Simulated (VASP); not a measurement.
# Re (P6_3/mmc) in VASP: single point with PBE

Aim: the single point of Re with PBE.

All numbers are computed with VASP 6.6.1; they aren't measurements. Logs are shortened: lines on timing, memory, paths and dates and some standing lists are left out, and cuts for length are marked.

## (1) The cell of the first run

It takes space group P6_3/mmc (No. 194, hexagonal). The conventional cell has a = 2.761 Å, b = 2.761 Å, c = 4.458 Å, α = 90.00°, β = 90.00°, γ = 120.00°. Within 3.6 Å of Re (site symmetry -6m2) lie 12 Re at 2.74 to 2.76 Å.

## (2) Single point, PBE

File INCAR:

```
PREC = Accurate ; ENCUT = 600
EDIFF = 1E-6 ; ISMEAR = 0
SIGMA = 0.013000000000000001 ; LREAL = False
LASPH = True ; NELM = 120
ALGO = Normal ; ISIF = 2
LWAVE = False ; LCHARG = True
GGA = PE ; LELF = True
LVHAR = True ; NBANDS = 14
GGA_COMPAT = False
```

File KPOINTS:

```
Automatic mesh
0
Gamma
  11 11 6
```

File POSCAR:

```
Re
1.0
    2.7608000000      0.0000000000      0.0000000000
   -1.3804000000      2.3909229348      0.0000000000
    0.0000000000      0.0000000000      4.4582000000
Re
2
Direct
    0.6666666667      0.3333333333      0.7500000000
    0.3333333333      0.6666666667      0.2500000000
```

Potentials or basis: VASP PAW PBE potentials, release 64 (Re).

On the command line:

```sh
$ cat potpaw_PBE.64/Re/POTCAR > POTCAR
$ mpirun -np 1 vasp_std > vasp.out
```

OUTCAR:

```text
PREC = Accurate
   ENCUT = 600
   EDIFF = 1E-6
   ISMEAR = 0
   LREAL = False
   LASPH = True
   NELM = 120
   ISIF = 2
   GGA = PE

 ion  position               nearest neighbor table
   1  0.667  0.333  0.750-   2 2.74   2 2.74   2 2.74   2 2.74   2 2.74   2 2.74
   2  0.333  0.667  0.250-   1 2.74   1 2.74   1 2.74   1 2.74   1 2.74   1 2.74

  LATTYP: Found a hexagonal cell.
 ALAT       =     2.7608000000
 C/A-ratio  =     1.6148217908

  Lattice vectors:

 A1 = (   2.7608000000,   0.0000000000,   0.0000000000)
 A2 = (  -1.3804000000,   2.3909229348,   0.0000000000)
 A3 = (   0.0000000000,   0.0000000000,   4.4582000000)

Analysis of symmetry for initial positions (statically):
=====================================================================
 Subroutine PRICEL returns:
 Original cell was already a primitive cell.

 Routine SETGRP: Setting up the symmetry group for a
 hexagonal supercell.

 Subroutine GETGRP returns: Found 24 space group operations
 (whereof 12 operations were pure point group operations)
 out of a pool of 24 trial point group operations.

The static configuration has the point symmetry D_3d.
 The point group associated with its full space group is D_6h.

Analysis of symmetry for dynamics (positions and initial velocities):
=====================================================================
 Subroutine PRICEL returns:
 Original cell was already a primitive cell.

 Routine SETGRP: Setting up the symmetry group for a
 hexagonal supercell.

 Subroutine GETGRP returns: Found 24 space group operations
 (whereof 12 operations were pure point group operations)
 out of a pool of 24 trial point group operations.

The dynamic configuration has the point symmetry D_3d.
 The point group associated with its full space group is D_6h.

 Subroutine INISYM returns: Found 24 space group operations
 (whereof 12 operations are pure point group operations),
 and found     1 'primitive' translations

----------------------------------------------------------------------------------------

                                     Primitive cell

  volume of cell :      29.4280

  direct lattice vectors                    reciprocal lattice vectors
     2.760800000  0.000000000  0.000000000     0.362213851  0.209124264  0.000000000
    -1.380400000  2.390922935  0.000000000     0.000000000  0.418248529  0.000000000
     0.000000000  0.000000000  4.458200000     0.000000000  0.000000000  0.224305774

  length of vectors
     2.760800000  2.760800000  4.458200000     0.418248529  0.418248529  0.224305774

  position of ions in fractional coordinates (direct lattice)
     0.666666667  0.333333333  0.750000000
     0.333333333  0.666666667  0.250000000

  ion indices of the primitive-cell ions
   primitive index   ion index
                 1           1
                 2           2

----------------------------------------------------------------------------------------

 KPOINTS: Automatic mesh

Automatic generation of k-mesh.
 Grid dimensions read from file:
 generate k-points for:   11   11    6

 Generating k-lattice:

  Cartesian coordinates                     Fractional coordinates (reciprocal lattice)
     0.032928532  0.019011297  0.000000000     0.090909091 -0.000000000  0.000000000
     0.000000000  0.038022594  0.000000000     0.000000000  0.090909091  0.000000000
     0.000000000  0.000000000  0.037384296     0.000000000  0.000000000  0.166666667

  Length of vectors
     0.038022594  0.038022594  0.037384296

  Shift w.r.t. Gamma in fractional coordinates (k-lattice)
     0.000000000  0.000000000  0.000000000

 Subroutine IBZKPT returns following result:
 ===========================================

 Found     64 irreducible k-points:

 Following reciprocal coordinates:
            Coordinates               Weight
  0.000000  0.000000  0.000000      1.000000
  0.090909 -0.000000  0.000000      6.000000
  0.181818 -0.000000  0.000000      6.000000
  0.272727 -0.000000  0.000000      6.000000
  0.363636 -0.000000  0.000000      6.000000
  0.454545 -0.000000  0.000000      6.000000
[... 16 lines left out ...]
  0.090909  0.090909  0.166667     12.000000
  0.181818  0.090909  0.166667     24.000000
 [... further k-points ...]
   k-points           NKPTS =     64   k-points in BZ     NKDIM =     64   number of bands    NBANDS=     14
   number of dos      NEDOS =    301   number of ions     NIONS =      2
   total plane-waves  NPLWV =  20736
   dimension x,y,z NGX =    24 NGY =   24 NGZ =   36
   dimension x,y,z NGXF=    48 NGYF=   48 NGZF=   72
   ions per type =               2
   NGX,Y,Z   is equivalent  to a cutoff of  14.45, 14.45, 13.42 a.u.
   NGXF,Y,Z  is equivalent  to a cutoff of  28.90, 28.90, 26.85 a.u.
 SYSTEM =  unknown system
   PREC   = accura    normal or accurate (medium, high low for compatibility)
   ISTART =      0    job   : 0-new  1-cont  2-samecut
   ICHARG =      2    charge: 1-file 2-atom 10-const
   ISPIN  =      1    spin polarized calculation?
   LNONCOLLINEAR =      F non collinear calculations
   LSORBIT =      F    spin-orbit coupling
   LASPH  =      T    aspherical Exc in radial PAW
   ENCUT  =  600.0 eV  44.10 Ry    6.64 a.u.   5.51  5.51  8.90*2*pi/ulx,y,z
   NELM   =    120;   NELMIN=  2; NELMDL= -5     # of ELM steps
   EDIFF  = 0.1E-05   stopping-criterion for ELM
   LREAL  =      F    real-space projection
   EDIFFG = 0.1E-04   stopping-criterion for IOM
   NSW    =      0    number of steps for IOM
   IBRION =     -1    ionic relax: 0-MD 1-quasi-New 2-CG
   NFREE  =      0    steps in history (QN), initial steepest desc. (CG)
   ISIF   =      2    stress and relaxation
   ISYM   =      2    0-nonsym 1-usesym 2-fastsym
   POTIM  = 0.5000    time-step for ionic-motion
   TEBEG  =    0.0;   TEEND  =   0.0 temperature during run
   PSTRESS=    0.0 pullay stress
   NELECT =      14.0000    total number of electrons
   NUPDOWN=      -1.0000    fix difference up-down
   EMIN   =  10.00;   EMAX   =-10.00  energy-range for DOS
   EFERMI =   0.00;   METHOD = LEGACY
   ISMEAR =     0;   SIGMA  =   0.01  broadening in eV -4-tet -1-fermi 0-gaus
   EFERMI_NEDOS =   21; number of points for ismear=-14 and -15
   IALGO  =     38    algorithm
   IMIX   =      4    mixing-type and parameters
     AMIX     =   0.40;   BMIX     =  1.00
     AMIX_MAG =   1.60;   BMIX_MAG =  1.00
  volume/ion in A,a.u.               =      14.71        99.29
  Fermi-wavevector in a.u.,A,eV,Ry     =   1.278000  2.415070 22.222174  1.633284
  Thomas-Fermi vector in A             =   2.410568
   LORBIT       =      0    0 simple, 1 ext, 2 COOP (PROOUT), +10 PAW based schemes
   GGA     = PE    functional components
   LHFCALC =     F    Hartree Fock is set to
   AEXX    =    0.0000 exact exchange contribution
   IVDW    =     0    specifies the selected vdW correction
   LEPSILON=     F    determine dielectric tensor
   LRPA    =     F    only Hartree local field effects (RPA)
 non-spin polarized calculation
 Gauss-broadening in eV      SIGMA  =   0.01
  energy-cutoff  :      600.00
  volume of cell :       29.43
 maximum number of plane-waves:      1014
 NGX is ok and might be reduce to    24

 number of electron      14.0000000 magnetization

 Free energy of the ion-electron system (eV)
  ---------------------------------------------------
  ext. energy  EPLUGINS =         0.00000000
  ---------------------------------------------------
  free energy    TOTEN  =       -24.84239935 eV

  energy without entropy =      -24.84234519  energy(sigma->0) =      -24.84237227

 E-fermi :   7.9252     XC(G=0): -13.7297

 val. band max:        7.8792106621   @ k =   0.1818  -0.0000   0.1667
 cond. band min:       7.9410705634   @ k =   0.3636   0.1818   0.3333
 fundamental gap:      0.0618599013
 Fermi energy:         7.9251508611

 k-point     1 :       0.0000    0.0000    0.0000
  band No.  band energies     occupation
      1      -1.9815      2.00000
      2       1.2630      2.00000
      3       6.3071      2.00000
      4       6.3092      2.00000
      5       6.3092      2.00000
      6       7.1462      2.00000
      7       7.1462      2.00000
      8       8.0734      0.00000
      9       8.0734      0.00000
     10       8.5016      0.00000
     11      11.2505      0.00000
     12      11.2505      0.00000
     13      17.9038      0.00000
     14      22.0329      0.00000

 k-point     2 :       0.0909   -0.0000    0.0000
  band No.  band energies     occupation
      1      -1.6457      2.00000
      2       1.5754      2.00000
      3       5.6736      2.00000
      4       6.6185      2.00000
      5       6.7991      2.00000
      6       6.9603      2.00000
      7       7.2619      2.00000
      8       7.4381      2.00000
      9       7.8221      2.00000
     10       8.0209      0.00000
     11      11.4183      0.00000
     12      12.5654      0.00000
     13      17.8791      0.00000
     14      22.7682      0.00000

 k-point     3 :       0.1818   -0.0000    0.0000
  band No.  band energies     occupation
      1      -0.7193      2.00000
      2       2.3158      2.00000
      3       5.0042      2.00000
      4       5.6223      2.00000
      5       6.3494      2.00000
      6       7.2638      2.00000
      7       7.5162      2.00000
      8       7.5980      2.00000
      9       7.6449      2.00000
     10       8.2783      0.00000
     11      11.7464      0.00000
     12      14.7690      0.00000
     13      17.6702      0.00000
     14      24.1969      0.00000
[... 324 lines left out ...]
 k-point    23 :       0.0909    0.0909    0.1667
  band No.  band energies     occupation
      1      -0.7140      2.00000
      2       2.1795      2.00000
      3       5.1742      2.00000
      4       5.3940      2.00000
      5       6.3205      2.00000
      6       6.8363      2.00000
      7       7.0536      2.00000
      8       7.6293      2.00000
      9       8.3651      0.00000
     10       8.4090      0.00000
     11      11.5153      0.00000
     12      13.2967      0.00000
     13      19.1610      0.00000
     14      23.4441      0.00000

 k-point    24 :       0.1818    0.0909    0.1667
  band No.  band energies     occupation
      1       0.3381      2.00000
      2       2.9692      2.00000
      3       4.3257      2.00000
      4       4.6717      2.00000
      5       5.9425      2.00000
      6       6.6301      2.00000
      7       7.2378      2.00000
      8       8.1862      0.00000
      9       8.8989      0.00000
     10       9.2893      0.00000
     11      11.6506      0.00000
     12      14.7074      0.00000
     13      19.0760      0.00000
     14      23.8264      0.00000

 [... further k-points ...]
[... 5 lines left out ...]
  --------------------------------------------------------------------------------------
  -------------------------------------------------------------------------------------
  Total        1.0785551      1.0785551      0.8986138      0.0000000      0.0000000      0.0000000
  in kB       58.7209217     58.7209217     48.9241835      0.0000000      0.0000000      0.0000000
  external PRESSURE =      55.4553423 kB  Pullay stress =       0.0000000 kB

 VOLUME and BASIS-vectors are now :
 -----------------------------------------------------------------------------
  energy-cutoff  :      600.00
  volume of cell :       29.43
      direct lattice vectors                 reciprocal lattice vectors
     2.760800000  0.000000000  0.000000000     0.362213851  0.209124264  0.000000000
    -1.380400000  2.390922935  0.000000000     0.000000000  0.418248529  0.000000000
     0.000000000  0.000000000  4.458200000     0.000000000  0.000000000  0.224305774

 POSITION                                       TOTAL-FORCE (eV/Angst)
 -----------------------------------------------------------------------------------
      1.38040      0.79697      3.34365         0.000000     -0.000000      0.000000
     -0.00000      1.59395      1.11455        -0.000000      0.000000      0.000000
 -----------------------------------------------------------------------------------
    total drift:                               -0.000000      0.000000     -0.000000

  FREE ENERGIE OF THE ION-ELECTRON SYSTEM (eV)
  ---------------------------------------------------
  free  energy   TOTEN  =       -24.8423993548 eV

  energy  without entropy=      -24.8423451939  energy(sigma->0) =      -24.84237227
```

It took 23 s on 1 thread of AMD EPYC 7R13 (Zen 3), shared host; peak memory 0.14 GiB.

What came out:

```yaml
Free_energy: -24.8424 eV
Pressure: 5.5 GPa
Band_gap_on_the_k_mesh: zero (bands 7 and 8 overlap by 3.05 eV)
```

Caveat: the cell stands under pressure; spin-orbit coupling is left out, which moves the levels of the heavy elements.

The gap in the log of VASP goes by the Fermi energy; the results here count the filled bands.